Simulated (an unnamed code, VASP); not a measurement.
One calculation of SnGe7, two programs

INCAR

```
SYSTEM = SnGe7
PREC = Accurate ; ENCUT = 520
EDIFF = 1E-6 ; ISMEAR = 0
SIGMA = 0.2 ; LREAL = .False.
LASPH = .True. ; NELM = 60
ALGO = Normal ; ISIF = 2
LWAVE = .False. ; LCHARG = .False.
GGA = PE ; NBANDS = 66
```

KPOINTS

```
Automatic mesh
0
Gamma
  6 6 2
  0 0 0
```

Contents of POSCAR:

```
SnGe7
1.0
    4.1546988372      0.0000000000      0.0000000000
    0.0000000000      4.1546988372      0.0000000000
    0.0000000000      0.0000000000     11.7746838065
Sn Ge
1 7
Direct
    0.0000000000      0.0000000000      0.0000000000
    0.5000000000      0.5000000000      0.7414944249
    0.0000000000      0.5000000000      0.6206490436
    0.5000000000      0.5000000000      0.2585055751
    0.5000000000      0.0000000000      0.3793509564
    0.5000000000      0.0000000000      0.8615479026
    0.0000000000      0.5000000000      0.1384520974
    0.0000000000      0.0000000000      0.5000000000
```

Input for the unnamed code:

```yaml
crystal:
  lattice:
    - [4.1546988372, 0.0, 0.0]
    - [0.0, 4.1546988372, 0.0]
    - [0.0, 0.0, 11.7746838065]
  atoms:
    - { symbol: Sn, position: [0.0, 0.0, 0.0] }
    - { symbol: Ge, position: [0.5, 0.5, 0.7414944249] }
    - { symbol: Ge, position: [0.0, 0.5, 0.6206490436] }
    - { symbol: Ge, position: [0.5, 0.5, 0.2585055751] }
    - { symbol: Ge, position: [0.5, 0.0, 0.3793509564] }
    - { symbol: Ge, position: [0.5, 0.0, 0.8615479026] }
    - { symbol: Ge, position: [0.0, 0.5, 0.1384520974] }
    - { symbol: Ge, position: [0.0, 0.0, 0.5] }
basis:
  ecutwfc: 420
kpoints:
  mp_grid: { grid: [6, 6, 2] }
hamiltonian:
  xc: pbe
scf:
  occupations: { method: gaussian, width: 0.2 }
  lower_state_search: "off"
output:
  forces: true
  stress: true
  eigenvalues: true
```

Alike in both runs: task single point; functional PBE; k mesh 6 × 6 × 2; occupations gaussian, width 0.2 eV; no spin polarisation.

|  | VASP | unnamed code |
| --- | --- | --- |
| version | VASP 6.6.1 | unnamed code |
| potentials or method | VASP PAW PBE potentials, release 64 (Sn_d, Ge_d) | scalar-relativistic, plane waves, PAW |
| plane-wave cutoff (eV) | 520 | 420 |
| valence electrons in the cell | 112 | 112 |

|  | VASP | unnamed code | unnamed code less VASP |
| --- | --- | --- | --- |
| gap on the k mesh at the Fermi level (eV) | none | none | - |
| pressure (GPa) | 0.1 | 0.1 | +0.05 |
| traceless stress, the component that is largest in VASP (GPa) | -0.14 | -0.14 | 0.000 |
| rms of the force components (eV/Å) | 0.006 | 0.006 | +0.0005 |

Atom by atom the forces differ by 0.001 eV/Å (rms over components). A gap of «none» marks a metal or a gap that the smearing closes.

Time and hardware:

|  | unnamed code | VASP |
| --- | --- | --- |
| wall time | 18 s | not given |
| run on | 1 thread | 1 core |
| processor | Intel Xeon at 2.7 GHz | Intel Xeon 8259CL |
| launch command | `dft run input.yaml --threads 1 --pin off --max-ram 2560MiB --backend cpu --events-out ev --progress --plain --runs-dir out` | `mpirun -np 1 vasp_std > vasp.out` |

Each run was timed once on a shared host, so it is rough. A run may also have computed things that aren't shown. The unnamed code was a development build. These times show the scale of the cost.
